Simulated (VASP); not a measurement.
Write the native input for VASP 6.6.1 that does the following.

* Task: relaxation of shape and atoms at fixed volume
* Functional: PBE
* Potentials or basis: VASP PAW PBE potentials, release 64 (In_d, Ga_d, Se)
* Cutoff: 500 eV
* k mesh: 12 × 12 × 8
* Occupations: gaussian, width 0.1 eV
* Spin: no spin polarisation
* Dipole correction: no
* Further INCAR settings: ALGO = Normal; EDIFF = 1e-07; IBRION = 2; EDIFFG = -0.01; NSW = 50; ISIF = 4

The structure of InGaSe lies in POSCAR:

```
InGaSe
1.0
    4.0165622670      0.0000000000      0.0000000000
   -2.0082811335      3.4784449591      0.0000000000
    0.0000000000      0.0000000000      5.2995303494
In Ga Se
1 1 1
Direct
    0.3333333333      0.6666666667      0.3399609135
    0.0000000000      0.0000000000      0.9672635137
    0.6666666667      0.3333333333      0.6927755728
```

One way to write it, as run:

INCAR

```
SYSTEM = InGaSe
PREC     = Accurate       ! precision mode
ENCUT    = 500            ! plane-wave cutoff, eV
EDIFF    = 1E-7           ! SCF threshold, eV
ISMEAR   = 0              ! smearing method
SIGMA    = 0.1            ! smearing width, eV
LREAL    = .FALSE.        ! projectors in reciprocal space
LASPH    = .TRUE.         ! aspherical terms in the spheres
NELM     = 120            ! most SCF steps
ALGO     = Normal         ! electronic algorithm
ISIF     = 4              ! what is computed and relaxed
LWAVE    = .FALSE.        ! write WAVECAR
LCHARG   = .FALSE.        ! write CHGCAR
GGA      = PE             ! functional
IBRION   = 2              ! ionic algorithm
NSW      = 50             ! ionic steps
EDIFFG   = -0.01          ! ionic threshold
GGA_COMPAT= .FALSE.      
NELMIN   = 4
```

KPOINTS

```
regular mesh
0
G
  12 12 8
  0 0 0
```

Potentials or basis: VASP PAW PBE potentials, release 64 (In_d, Ga_d, Se).

Run with:

```sh
$ cat potpaw_PBE.64/In_d/POTCAR potpaw_PBE.64/Ga_d/POTCAR potpaw_PBE.64/Se/POTCAR > POTCAR
$ mpirun -np 1 vasp_std > vasp.out
```

Results of the run:

* Energy gained by relaxing: 0.8 meV/atom
* Ionic steps: 7
* Pressure after relaxing: 0.8 GPa
* Largest force after relaxing: 0.006 eV/Å
* Band gap on the k mesh: zero (bands 16 and 17 overlap by 1.87 eV)

Caveat: spin-orbit coupling is left out, which moves the levels of the heavy elements.

Wall time 13 min on 1 thread of Oxide Virtual Turin-like Processor (shared host), peak memory 0.32 GiB.
